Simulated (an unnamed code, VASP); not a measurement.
## CdO, level by level in two programs

```
Cd O
1.0
     0.00000    2.38042    2.38042
     2.38042    0.00000    2.38042
     2.38042    2.38042    0.00000
Cd O
1 1
Direct
  0.00000 0.00000 0.00000
  0.50000 0.50000 0.50000
```

Single points on this cell with VASP 6.6.1 and the unnamed code. Each row is one pair of runs. Alike in all rows: spin: off; k mesh: 10 × 10 × 10; smearing: fermi-dirac, width 0.05 eV; the unnamed code's potentials, cutoff: unnamed-code PAW, 420 eV.

```csv
level,"VASP's potentials, cutoff","gap on the k mesh at the Fermi level (eV), VASP","gap on the k mesh at the Fermi level (eV), the unnamed code","pressure (GPa), VASP","pressure (GPa), the unnamed code"
"b88 exchange, pbe correlation","VASP PAW PBE potentials, release 64 (Cd, O), 600 eV",none,?,1.1,?
LDA,"VASP PAW LDA potentials, release 64 (Cd_sv_GW, O), 700 eV",none,none,-10.7,-10.8
BLYP,"VASP PAW PBE potentials, release 64 (Cd_sv_GW, O), 700 eV",none,none,5.6,5.7
```

Q: Fill in what the unnamed code gave in row 1.

A: gap on the k mesh at the Fermi level (eV): none; pressure (GPa): 0.1.

VASP's potentials hold 18 valence electrons a cell and the unnamed code's 26 in some rows, so a difference there can come from the potentials and not from the codes.

A gap of «none» marks a metal or a gap that the smearing closes.

The unnamed code was a development build.
